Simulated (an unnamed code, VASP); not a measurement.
## One calculation of KTaO3, two programs

```
CELL_PARAMETERS angstrom
3.86604 0.00000 0.00000
0.00000 3.86604 0.00000
0.00000 0.00000 3.86604
ATOMIC_POSITIONS crystal
K 0.50000 0.50000 0.50000
Ta 0.00000 0.00000 0.00000
O 0.00000 0.50000 0.00000
O 0.00000 0.00000 0.50000
O 0.50000 0.00000 0.00000
```

Alike in both runs: task single point; functional PBEsol; k mesh 8 × 8 × 8; no spin polarisation.

|  | VASP | unnamed code |
| --- | --- | --- |
| version | VASP 6.6.1 | unnamed code |
| potentials or method | VASP PAW PBE potentials, release 64 (K_sv, Ta_pv, O) | scalar-relativistic, plane waves, PAW |
| plane-wave cutoff (eV) | 600 | 420 |
| occupations | tetrahedron | tetrahedron-uncorrected |
| valence electrons in the cell | 38 | 40 |

```csv
,VASP,unnamed code,unnamed code less VASP
gap on the k mesh at the Fermi level (eV),2.27,2.32,+0.052
pressure (GPa),23.7,22.6,-1.07
```

VASP's potentials were made for PBE, not for PBEsol. VASP's potentials hold 38 valence electrons a cell and the unnamed code's 40, so a difference there can come from the potentials and not from the codes. The unnamed code's warnings: band table not solved further.

Spin-orbit coupling is off throughout.

Cost of the runs:

- unnamed code: 3.8 s of wall time on 1 thread of an Arm Neoverse V1, started by `dft run input.yaml --threads 1 --pin off --max-ram 2560MiB --backend cpu --events-out ev --progress --plain --runs-dir out`.

Each run was timed once on a host shared with other jobs, which can slow it. A run may also have computed things that aren't shown. The unnamed code was a development build.
